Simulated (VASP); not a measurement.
ZrSb3:

```
Zr Sb
1.0
     6.60293    0.00000    0.00000
    -3.30146    5.71830    0.00000
     0.00000    0.00000    5.45015
Zr Sb
2 6
Direct
  0.33333 0.66667 0.25000
  0.66667 0.33333 0.75000
  0.81980 0.63960 0.25000
  0.18020 0.81980 0.75000
  0.36040 0.18020 0.25000
  0.18020 0.36040 0.75000
  0.81980 0.18020 0.25000
  0.63960 0.81980 0.75000
```

- Program: VASP 6.6.1
- Task: relaxation of cell and atoms
- Functional: PBE
- Potentials or basis: VASP PAW PBE potentials, release 64 (Zr_sv, Sb)
- Cutoff: 600 eV
- k mesh: 6 × 6 × 8
- Occupations: gaussian, width 0.1 eV
- Spin: no spin polarisation

At the start: pressure -0.2 GPa; volume 25.72 Å³/atom.

Where does the relaxation end?

Over 9 steps the energy falls by 3.6 meV/atom and the volume is 25.41 Å³/atom (-1.2 %); space group P6_3/mmc (No. 194, to 0.1 Å) before and after.

The path:
| step | energy change (eV) | largest force (eV/Å) | pressure (GPa) | volume (Å³) |
| --- | --- | --- | --- | --- |
| 1 | 0.0000 | 0.0485 | -0.23 | 205.78 |
| 2 | -0.0086 | 0.0979 | 0.10 | 204.69 |
| 3 | -0.0124 | 0.1589 | 0.51 | 203.40 |
| 4 | -0.0177 | 0.1423 | 0.29 | 203.76 |
| 5 | -0.0242 | 0.0875 | -0.32 | 204.82 |
| 6 | -0.0270 | 0.0553 | -0.21 | 204.21 |
| 7 | -0.0281 | 0.0130 | -0.05 | 203.48 |
| 8 | -0.0288 | 0.0066 | -0.02 | 203.38 |
| 9 | -0.0290 | 0.0002 | 0.02 | 203.28 |

Final structure:
```
CELL_PARAMETERS angstrom
6.48975 0.00000 0.00000
-3.24487 5.62029 0.00000
0.00000 0.00000 5.57316
ATOMIC_POSITIONS crystal
Zr 0.33333 0.66667 0.25000
Zr 0.66667 0.33333 0.75000
Sb 0.82276 0.64552 0.25000
Sb 0.17724 0.82276 0.75000
Sb 0.35448 0.17724 0.25000
Sb 0.17724 0.35448 0.75000
Sb 0.82276 0.17724 0.25000
Sb 0.64552 0.82276 0.75000
```

Timing: the PBE cell relaxation behind this (8 atoms in its input) needed 15 min on one MPI rank of Intel Xeon 6975P-C (Granite Rapids). The command was `mpirun -np 1 vasp_std > vasp.out`. The host was shared with other jobs, which can slow a run.
